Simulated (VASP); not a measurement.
# Si (a cell with a defect) in VASP: further runs

The runs below take Si (a cell with a defect) through single point, with PBE.

Program: VASP 6.6.1. These are calculated values, not measurements. Logs are shortened: lines on timing, memory, paths and dates and some standing lists are left out, and cuts for length are marked.

### Step 1. The cell of the first run

The cell holds a defect, 17 atoms: a = 7.679 Å, b = 7.679 Å, c = 7.679 Å, α = 60.00°, β = 60.00°, γ = 60.00°.

### Step 2. Single point, PBE

File INCAR:

```
PREC     = Accurate       # precision mode
ENCUT    = 400            # plane-wave cutoff, eV
EDIFF    = 1E-6           # SCF threshold, eV
ISMEAR   = 0              # smearing method
SIGMA    = 0.05           # smearing width, eV
LREAL    = F              # projectors in reciprocal space
LASPH    = T              # aspherical terms in the spheres
NELM     = 120            # most SCF steps
ALGO     = Normal         # electronic algorithm
ISIF     = 2              # what is computed and relaxed
LWAVE    = F              # write WAVECAR
LCHARG   = F              # write CHGCAR
GGA      = PE             # functional
NBANDS   = 48             # bands
GGA_COMPAT= F
```

File KPOINTS:

```
Automatic mesh
0
Gamma
  2 2 2
```

File POSCAR:

```
Si
1.0
    0.0000000000      5.4300000000      5.4300000000
    5.4300000000      0.0000000000      5.4300000000
    5.4300000000      5.4300000000      0.0000000000
Si
17
Direct
   -0.0113160221      0.0338405157     -0.0112611418
    0.1254377532      0.1336259669      0.1257869245
    0.0113189687     -0.0061014733      0.4973963168
    0.1254726519      0.1335831492      0.6151612339
    0.0061767035      0.5052772560      0.0063802026
    0.1132321363      0.6596818600      0.1135608656
    0.0061867403      0.5052325967      0.4822051565
    0.1471543278      0.6159937385      0.6184274401
    0.4971666667     -0.0058898711      0.0114178637
    0.6150235727      0.1338552486      0.1255797422
    0.4971790055     -0.0059163904      0.4973270718
    0.6396679558      0.0809412523      0.6396922652
    0.4818661142      0.5055311234      0.0063086556
    0.6182162063      0.6159961326      0.1474779006
    0.5149745856      0.4542869245      0.5153937385
    0.6182293738      0.6160015654      0.6183251381
    0.7733092081      0.6795176796      0.7736000000
```

Potentials or basis: VASP PAW PBE potentials, release 64 (Si).

Run with:

```
$ cat potpaw_PBE.64/Si/POTCAR > POTCAR
$ mpirun -np 1 vasp_std > vasp.out
```

OUTCAR:

```text
PREC = Accurate
   ENCUT = 400
   EDIFF = 1E-6
   ISMEAR = 0
   LREAL = F
   LASPH = T
   NELM = 120
   ISIF = 2
   GGA = PE

 ion  position               nearest neighbor table
   1  0.989  0.034  0.989-   6 2.35   4 2.35   2 2.35  10 2.35
   2  0.125  0.134  0.126-   5 2.33   3 2.33   9 2.33   1 2.35
   3  0.011  0.994  0.497-   4 2.33   2 2.33  12 2.34   8 2.37  17 3.01
   4  0.125  0.134  0.615-   7 2.33   3 2.33  11 2.33   1 2.35
   5  0.006  0.505  0.006-   6 2.32   2 2.33   8 2.44  14 2.44  17 2.57
   6  0.113  0.660  0.114-  13 2.32   5 2.32   7 2.32   1 2.35
   7  0.006  0.505  0.482-   6 2.32   4 2.33   8 2.44  16 2.44  17 2.57
   8  0.147  0.616  0.618-  15 2.32   3 2.37  17 2.38   7 2.44   5 2.44
   9  0.497  0.994  0.011-   2 2.33  10 2.33  12 2.34  14 2.37  17 3.01
  10  0.615  0.134  0.126-  13 2.33  11 2.33   9 2.33   1 2.35
  11  0.497  0.994  0.497-   4 2.33  10 2.33  12 2.34  16 2.37  17 3.01
  12  0.640  0.081  0.640-  15 2.34   3 2.34  11 2.34   9 2.34  17 2.52
  13  0.482  0.506  0.006-   6 2.32  10 2.33  16 2.44  14 2.44  17 2.57
  14  0.618  0.616  0.147-  15 2.32   9 2.37  17 2.38   5 2.44  13 2.44
  15  0.515  0.454  0.515-   8 2.32  16 2.32  14 2.32  12 2.34
  16  0.618  0.616  0.618-  15 2.32  11 2.37  17 2.38   7 2.44  13 2.44
  17  0.773  0.680  0.774-   8 2.38  16 2.38  14 2.38  12 2.52  13 2.57   5 2.57   7 2.57   3 3.01
                            11 3.01   9 3.01

  LATTYP: Found a face centered cubic cell.
 ALAT       =    10.8600000000

  Lattice vectors:

 A1 = (   0.0000000000,   5.4300000000,   5.4300000000)
 A2 = (   5.4300000000,   0.0000000000,   5.4300000000)
 A3 = (   5.4300000000,   5.4300000000,   0.0000000000)

Analysis of symmetry for initial positions (statically):
=====================================================================
 Subroutine PRICEL returns:
 Original cell was already a primitive cell.

 Routine SETGRP: Setting up the symmetry group for a
 face centered cubic supercell.

 Subroutine GETGRP returns: Found  1 space group operations
 (whereof  1 operations were pure point group operations)
 out of a pool of 48 trial point group operations.

The static configuration has the point symmetry C_1 .

Analysis of symmetry for dynamics (positions and initial velocities):
=====================================================================
 Subroutine PRICEL returns:
 Original cell was already a primitive cell.

 Routine SETGRP: Setting up the symmetry group for a
 face centered cubic supercell.

 Subroutine GETGRP returns: Found  1 space group operations
 (whereof  1 operations were pure point group operations)
 out of a pool of 48 trial point group operations.

The dynamic configuration has the point symmetry C_1 .

 Subroutine INISYM returns: Found  1 space group operations
 (whereof  1 operations are pure point group operations),
 and found     1 'primitive' translations

----------------------------------------------------------------------------------------

                                     Primitive cell

  volume of cell :     320.2060

  direct lattice vectors                    reciprocal lattice vectors
     0.000000000  5.430000000  5.430000000    -0.092081031  0.092081031  0.092081031
     5.430000000  0.000000000  5.430000000     0.092081031 -0.092081031  0.092081031
     5.430000000  5.430000000  0.000000000     0.092081031  0.092081031 -0.092081031

  length of vectors
     7.679179644  7.679179644  7.679179644     0.159489025  0.159489025  0.159489025

  position of ions in fractional coordinates (direct lattice)
     0.988683978  0.033840516  0.988738858
     0.125437753  0.133625967  0.125786924
     0.011318969  0.993898527  0.497396317
     0.125472652  0.133583149  0.615161234
     0.006176704  0.505277256  0.006380203
     0.113232136  0.659681860  0.113560866
[... 9 lines left out ...]
     0.618229374  0.616001565  0.618325138
     0.773309208  0.679517680  0.773600000

  ion indices of the primitive-cell ions
   primitive index   ion index
                 1           1
                 2           2
                 3           3
                 4           4
                 5           5
                 6           6
[... 9 lines left out ...]
                16          16
                17          17

----------------------------------------------------------------------------------------

 KPOINTS: Automatic mesh

Automatic generation of k-mesh.
 Grid dimensions read from file:
 generate k-points for:    2    2    2

 Generating k-lattice:

  Cartesian coordinates                     Fractional coordinates (reciprocal lattice)
    -0.046040516  0.046040516  0.046040516     0.500000000  0.000000000  0.000000000
     0.046040516 -0.046040516  0.046040516     0.000000000  0.500000000  0.000000000
     0.046040516  0.046040516 -0.046040516     0.000000000  0.000000000  0.500000000

  Length of vectors
     0.079744512  0.079744512  0.079744512

  Shift w.r.t. Gamma in fractional coordinates (k-lattice)
     0.000000000  0.000000000  0.000000000

 Subroutine IBZKPT returns following result:
 ===========================================

 Found      8 irreducible k-points:

 Following reciprocal coordinates:
            Coordinates               Weight
  0.000000  0.000000  0.000000      1.000000
  0.500000  0.000000  0.000000      1.000000
  0.000000  0.500000  0.000000      1.000000
  0.000000  0.000000  0.500000      1.000000
  0.500000  0.500000  0.500000      1.000000
  0.500000  0.500000  0.000000      1.000000
  0.000000  0.500000  0.500000      1.000000
  0.500000  0.000000  0.500000      1.000000
   k-points           NKPTS =      8   k-points in BZ     NKDIM =      8   number of bands    NBANDS=     48
   number of dos      NEDOS =    301   number of ions     NIONS =     17
   total plane-waves  NPLWV = 125000
   dimension x,y,z NGX =    50 NGY =   50 NGZ =   50
   dimension x,y,z NGXF=   100 NGYF=  100 NGZF=  100
   ions per type =              17
   NGX,Y,Z   is equivalent  to a cutoff of  10.82, 10.82, 10.82 a.u.
   NGXF,Y,Z  is equivalent  to a cutoff of  21.65, 21.65, 21.65 a.u.
 SYSTEM =  unknown system
   PREC   = accura    normal or accurate (medium, high low for compatibility)
   ISTART =      0    job   : 0-new  1-cont  2-samecut
   ICHARG =      2    charge: 1-file 2-atom 10-const
   ISPIN  =      1    spin polarized calculation?
   LNONCOLLINEAR =      F non collinear calculations
   LSORBIT =      F    spin-orbit coupling
   LASPH  =      T    aspherical Exc in radial PAW
   ENCUT  =  400.0 eV  29.40 Ry    5.42 a.u.  12.52 12.52 12.52*2*pi/ulx,y,z
   NELM   =    120;   NELMIN=  2; NELMDL= -5     # of ELM steps
   EDIFF  = 0.1E-05   stopping-criterion for ELM
   LREAL  =      F    real-space projection
   EDIFFG = 0.1E-04   stopping-criterion for IOM
   NSW    =      0    number of steps for IOM
   IBRION =     -1    ionic relax: 0-MD 1-quasi-New 2-CG
   NFREE  =      0    steps in history (QN), initial steepest desc. (CG)
   ISIF   =      2    stress and relaxation
   ISYM   =      2    0-nonsym 1-usesym 2-fastsym
   POTIM  = 0.5000    time-step for ionic-motion
   TEBEG  =    0.0;   TEEND  =   0.0 temperature during run
   PSTRESS=    0.0 pullay stress
   NELECT =      68.0000    total number of electrons
   NUPDOWN=      -1.0000    fix difference up-down
   EMIN   =  10.00;   EMAX   =-10.00  energy-range for DOS
   EFERMI =   0.00;   METHOD = LEGACY
   ISMEAR =     0;   SIGMA  =   0.05  broadening in eV -4-tet -1-fermi 0-gaus
   EFERMI_NEDOS =   21; number of points for ismear=-14 and -15
   IALGO  =     38    algorithm
   IMIX   =      4    mixing-type and parameters
     AMIX     =   0.40;   BMIX     =  1.00
     AMIX_MAG =   1.60;   BMIX_MAG =  1.00
  volume/ion in A,a.u.               =      18.84       127.11
  Fermi-wavevector in a.u.,A,eV,Ry     =   0.976715  1.845724 12.979587  0.953973
  Thomas-Fermi vector in A             =   2.107356
   LORBIT       =      0    0 simple, 1 ext, 2 COOP (PROOUT), +10 PAW based schemes
   GGA     = PE    functional components
   LHFCALC =     F    Hartree Fock is set to
   AEXX    =    0.0000 exact exchange contribution
   IVDW    =     0    specifies the selected vdW correction
   LEPSILON=     F    determine dielectric tensor
   LRPA    =     F    only Hartree local field effects (RPA)
 non-spin polarized calculation
 Gauss-broadening in eV      SIGMA  =   0.05
  energy-cutoff  :      400.00
  volume of cell :      320.21
 maximum number of plane-waves:      5817
   NGX = 25   NGY = 25   NGZ = 25

 number of electron      67.9999996 magnetization

 Free energy of the ion-electron system (eV)
  ---------------------------------------------------
  ext. energy  EPLUGINS =         0.00000000
  ---------------------------------------------------
  free energy    TOTEN  =       -87.79673101 eV

  energy without entropy =      -87.78682988  energy(sigma->0) =      -87.79178045

 E-fermi :   6.8562     XC(G=0):  -9.6867

 val. band max:        6.7634944268   @ k =   0.0000   0.0000   0.0000
 cond. band min:       6.8709886232   @ k =   0.0000   0.5000   0.5000
 fundamental gap:      0.1074941963
 Fermi energy:         6.8561985545

 k-point     1 :       0.0000    0.0000    0.0000
  band No.  band energies     occupation
      1      -6.2820      2.00000
      2      -3.8322      2.00000
      3      -3.6286      2.00000
      4      -3.6272      2.00000
      5      -3.4912      2.00000
      6      -2.7108      2.00000
[... 38 lines left out ...]
     45       8.2702      0.00000
     46       8.8818      0.00000

 k-point     2 :       0.5000    0.0000    0.0000
  band No.  band energies     occupation
      1      -5.8527      2.00000
      2      -4.9764      2.00000
      3      -3.5927      2.00000
      4      -3.4427      2.00000
      5      -3.2667      2.00000
      6      -2.9873      2.00000
[... 286 lines left out ...]
 k-point     8 :       0.5000    0.0000    0.5000
  band No.  band energies     occupation
      1      -5.7265      2.00000
      2      -4.7067      2.00000
      3      -4.0206      2.00000
      4      -3.8755      2.00000
      5      -3.8219      2.00000
      6      -3.6274      2.00000
[... 38 lines left out ...]
     45      10.1727      0.00000
     46      10.3919      0.00000
 [bands above 46 left out]

------------------------ aborting loop because EDIFF is reached ----------------------------------------

  FORCE on cell =-STRESS in cart. coord.  units (eV):
  Direction    XX          YY          ZZ          XY          YZ          ZX
  --------------------------------------------------------------------------------------
  -------------------------------------------------------------------------------------
  Total        9.7144316      9.7163417      9.7279489      0.9099070      0.9233927     -0.9208476
  in kB       48.6069636     48.6165209     48.6745986      4.5527949      4.6202718     -4.6075372
  external PRESSURE =      48.6326944 kB  Pullay stress =       0.0000000 kB

 VOLUME and BASIS-vectors are now :
 -----------------------------------------------------------------------------
  energy-cutoff  :      400.00
  volume of cell :      320.21
      direct lattice vectors                 reciprocal lattice vectors
     0.000000000  5.430000000  5.430000000    -0.092081031  0.092081031  0.092081031
     5.430000000  0.000000000  5.430000000     0.092081031 -0.092081031  0.092081031
     5.430000000  5.430000000  0.000000000     0.092081031  0.092081031 -0.092081031

 POSITION                                       TOTAL-FORCE (eV/Angst)
 -----------------------------------------------------------------------------------
      5.55261     10.73741      5.55231        -0.073354      0.074357     -0.082025
      1.40861      1.36415      1.40672        -0.041543      0.012009     -0.029301
      8.09773      2.76232      5.45833         0.010586     -0.011509     -0.008293
      4.06568      4.02164      1.40667        -0.010855      0.040459     -0.029935
      2.77830      0.06818      2.77720        -0.039339     -0.013470     -0.042001
      4.19871      1.23149      4.19692        -0.062846      0.063179     -0.064036
[... 9 lines left out ...]
      6.70239      6.71449      6.70187        -0.012032      0.032440     -0.012675
      7.89043      8.39972      7.88885         0.292995     -0.292372      0.289261
 -----------------------------------------------------------------------------------
    total drift:                                0.000034     -0.000033      0.000016

  FREE ENERGIE OF THE ION-ELECTRON SYSTEM (eV)
  ---------------------------------------------------
  free  energy   TOTEN  =       -87.7967310125 eV

  energy  without entropy=      -87.7868298812  energy(sigma->0) =      -87.79178045
```

It took 2.4 min on 1 thread of Intel Xeon 8481C, shared host; peak memory 0.34 GiB.

What came out:

```
Free energy            : -87.7967 eV
Pressure               : 4.9 GPa
Largest force          : 0.505 eV/Å
Band gap on the k mesh : zero (bands 34 and 35 overlap by 0.11 eV)
```

Forces in eV/Å, atoms in the order of the input:
```
Si  -0.073  0.074 -0.082
Si  -0.042  0.012 -0.029
Si   0.011 -0.012 -0.008
Si  -0.011  0.040 -0.030
Si  -0.039 -0.013 -0.042
Si  -0.063  0.063 -0.064
Si   0.014  0.039 -0.041
Si  -0.018  0.018 -0.038
Si  -0.009 -0.004  0.010
Si  -0.037  0.036 -0.018
Si   0.004  0.008  0.011
Si   0.049 -0.047  0.038
Si  -0.045  0.046  0.012
Si  -0.031  0.011 -0.012
Si   0.010 -0.011  0.018
Si  -0.012  0.032 -0.013
Si   0.293 -0.292  0.289
```

Levels at points of the mesh, in eV from the Fermi level:
| k point | band 30 | band 31 | band 32 | band 33 | band 34 | band 35 | band 36 | band 37 | band 38 | band 39 |
| --- | --- | --- | --- | --- | --- | --- | --- | --- | --- | --- |
| (0.00, 0.00, 0.00) | -1.61 | -0.92 | -0.74 | -0.74 | -0.44 | -0.09 | -0.09 | 0.14 | 0.14 | 0.51 |
| (0.50, 0.00, 0.00) | -1.53 | -1.44 | -1.42 | -1.15 | -0.19 | 0.23 | 0.81 | 0.85 | 0.93 | 1.31 |
| (0.00, 0.50, 0.00) | -1.52 | -1.52 | -1.35 | -1.35 | -0.30 | 0.41 | 0.42 | 1.13 | 1.13 | 1.20 |
| (0.00, 0.00, 0.50) | -1.53 | -1.44 | -1.41 | -1.15 | -0.19 | 0.23 | 0.81 | 0.85 | 0.93 | 1.31 |
| (0.50, 0.50, 0.50) | -1.53 | -1.44 | -1.41 | -1.15 | -0.19 | 0.23 | 0.81 | 0.85 | 0.93 | 1.31 |
| (0.50, 0.50, 0.00) | -2.02 | -1.96 | -1.80 | -0.87 | 0.02 | 0.52 | 1.18 | 1.28 | 1.29 | 1.91 |
| (0.00, 0.50, 0.50) | -2.01 | -1.96 | -1.80 | -0.87 | 0.01 | 0.52 | 1.18 | 1.28 | 1.29 | 1.92 |
| (0.50, 0.00, 0.50) | -2.01 | -1.96 | -1.80 | -0.87 | 0.01 | 0.52 | 1.18 | 1.28 | 1.29 | 1.92 |

Caveat: the k points lie up to 0.50 Å⁻¹ apart.

### Step 3. Single point, PBE

File INCAR:

```
PREC     = Accurate       # precision mode
ENCUT    = 400            # plane-wave cutoff, eV
EDIFF    = 1E-6           # SCF threshold, eV
ISMEAR   = 0              # smearing method
SIGMA    = 0.05           # smearing width, eV
LREAL    = False          # projectors in reciprocal space
LASPH    = True           # aspherical terms in the spheres
NELM     = 120            # most SCF steps
ALGO     = Normal         # electronic algorithm
ISIF     = 2              # what is computed and relaxed
LWAVE    = False          # write WAVECAR
LCHARG   = False          # write CHGCAR
GGA      = PE             # functional
NBANDS   = 48             # bands
GGA_COMPAT= False
```

File KPOINTS:

```
regular mesh
0
Gamma
  2 2 2
```

File POSCAR:

```
Si
1.0
    0.0000000000      5.4300000000      5.4300000000
    5.4300000000      0.0000000000      5.4300000000
    5.4300000000      5.4300000000      0.0000000000
Si
17
Direct
   -0.0159558011      0.0459749540     -0.0149082873
    0.1258096685      0.1334954880      0.1268417127
    0.0145143646     -0.0106366483      0.4981613260
    0.1257942910      0.1335125230      0.6140500921
    0.0023287293      0.5124268877      0.0034272560
    0.1087694291      0.6720046041      0.1097163904
    0.0023018416      0.5124337017      0.4820160221
    0.1515314917      0.6181651934      0.6152434622
    0.4971351750     -0.0106270718      0.0155313076
    0.6129867403      0.1335648250      0.1268160221
    0.4971231123     -0.0106172192      0.4981487109
    0.6399948435      0.0781539595      0.6410193370
    0.4810491713      0.5124607735      0.0033211786
    0.6142368324      0.6181583794      0.1525187845
    0.5147649171      0.4538676796      0.5157763352
    0.6142352670      0.6181647330      0.6152662063
    0.8469697053      0.4577544199      0.8477505525
```

Potentials or basis: VASP PAW PBE potentials, release 64 (Si).

Run with:

```
$ cat potpaw_PBE.64/Si/POTCAR > POTCAR
$ mpirun -np 1 vasp_std > vasp.out
```

Run time: 2.1 min. Hardware: 1 thread of Intel Xeon 8481C, shared host; peak memory 0.34 GiB.

It converged, with:

```
Free energy            : -87.6836 eV
Pressure               : 4.9 GPa
Largest force          : 0.598 eV/Å
Band gap on the k mesh : zero (bands 34 and 35 overlap by 0.06 eV)
```

Forces in eV/Å, atoms in the order of the input:
```
Si  -0.036  0.035 -0.036
Si   0.046 -0.005  0.045
Si   0.099 -0.099 -0.027
Si   0.005 -0.045  0.045
Si   0.171  0.365  0.172
Si  -0.075  0.075 -0.077
Si  -0.364 -0.170  0.172
Si   0.193 -0.193 -0.155
Si  -0.027 -0.098  0.099
Si   0.044 -0.044  0.005
Si   0.098  0.027  0.099
Si   0.071 -0.071  0.071
Si   0.168 -0.168 -0.360
Si  -0.154 -0.193  0.192
Si  -0.088  0.088 -0.087
Si   0.193  0.153  0.192
Si  -0.343  0.343 -0.350
```

Stress tensor (GPa, compression positive):
```
 4.88  0.71 -0.71
 0.71  4.88  0.71
-0.71  0.71  4.89
```

Levels at points of the mesh, in eV from the Fermi level:
```
           k point  band 30  band 31  band 32  band 33  band 34  band 35  band 36  band 37  band 38  band 39
(0.00, 0.00, 0.00)    -1.53    -0.95    -0.67    -0.67    -0.31    -0.05    -0.05     0.22     0.22     0.56
(0.50, 0.00, 0.00)    -1.46    -1.39    -1.38    -1.10    -0.20     0.30     0.89     0.96     0.98     1.33
(0.00, 0.50, 0.00)    -1.47    -1.47    -1.26    -1.26    -0.24     0.45     0.45     1.23     1.23     1.24
(0.00, 0.00, 0.50)    -1.46    -1.39    -1.38    -1.10    -0.20     0.30     0.89     0.96     0.98     1.33
(0.50, 0.50, 0.50)    -1.46    -1.39    -1.38    -1.10    -0.20     0.30     0.89     0.96     0.98     1.33
(0.50, 0.50, 0.00)    -1.96    -1.88    -1.72    -0.77     0.01     0.57     1.27     1.34     1.34     1.98
(0.00, 0.50, 0.50)    -1.96    -1.88    -1.72    -0.77     0.01     0.57     1.27     1.34     1.34     1.98
(0.50, 0.00, 0.50)    -1.96    -1.88    -1.72    -0.77     0.01     0.57     1.27     1.34     1.34     1.98
```

Caveat: the k points lie up to 0.50 Å⁻¹ apart.

(Part 1 of 2 ends here.)

The gap in the log of VASP goes by the Fermi energy; the results here count the filled bands.